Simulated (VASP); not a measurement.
Crystal: InGa3P4.

```
CELL_PARAMETERS angstrom
3.96708 0.00000 0.00000
0.00000 3.96708 0.00000
0.00000 0.00000 11.27536
ATOMIC_POSITIONS crystal
Ga 0.00000 0.00000 0.75976
Ga 0.50000 0.50000 0.00000
Ga 0.00000 0.00000 0.24024
P 0.00000 0.50000 0.87995
P 0.50000 0.00000 0.12005
P 0.00000 0.50000 0.35912
P 0.50000 0.00000 0.64088
In 0.50000 0.50000 0.50000
```

```yaml
Program: VASP 6.6.1
Task: relaxation of cell and atoms
Functional: r2SCAN
Potentials_or_basis: VASP PAW PBE potentials, release 64 (Ga_d, P, In_d)
Cutoff: 600 eV
k_mesh: 6 × 6 × 2
Occupations: fermi-dirac, width 0.02 eV
Spin: no spin polarisation
```

At the start: pressure -2.3 GPa; volume 22.18 Å³/atom.

Task: How do energy, volume and symmetry change on relaxing?

Result: Over 11 steps the energy falls by 4.9 meV/atom and the volume is 21.53 Å³/atom (-2.9 %); space group P-4m2 (No. 115, to 0.1 Å) before and after.

Step by step:
```tsv
step	energy change (eV)	largest force (eV/Å)	pressure (GPa)	volume (Å³)
1	0.0000	0.0054	-2.29	177.45
2	-0.0276	0.0481	1.41	169.42
3	-0.0394	0.0325	0.05	172.15
4	-0.0394	0.0319	-0.02	172.26
5	-0.0395	0.0138	-0.02	172.25
6	-0.0395	0.0126	-0.02	172.25
7	-0.0395	0.0174	-0.02	172.24
8	-0.0395	0.0154	-0.02	172.25
9	-0.0396	0.0066	0.01	172.18
10	-0.0396	0.0067	0.02	172.17
11	-0.0396	0.0039	-0.01	172.22
```

Final structure:
```yaml
crystal:
  lattice:
    - [3.92604, 0.00000, 0.00000]
    - [0.00000, 3.92604, 0.00000]
    - [0.00000, 0.00000, 11.17302]
  atoms:
    - { symbol: Ga, position: [0.00000, 0.00000, 0.75994] }
    - { symbol: Ga, position: [0.50000, 0.50000, 0.00000] }
    - { symbol: Ga, position: [0.00000, 0.00000, 0.24006] }
    - { symbol: P, position: [0.00000, 0.50000, 0.88003] }
    - { symbol: P, position: [0.50000, 0.00000, 0.11997] }
    - { symbol: P, position: [0.00000, 0.50000, 0.35883] }
    - { symbol: P, position: [0.50000, 0.00000, 0.64117] }
    - { symbol: In, position: [0.50000, 0.50000, 0.50000] }
```

Caveat: the PAW data sets were made with another functional, which shifts forces and pressure a little.

The r2SCAN cell relaxation behind this (8 atoms in its input) took 91 min of wall time on one MPI rank of virtual AMD Turin. Command: `mpirun -np 1 vasp_std > vasp.out`. The host was shared with other jobs.
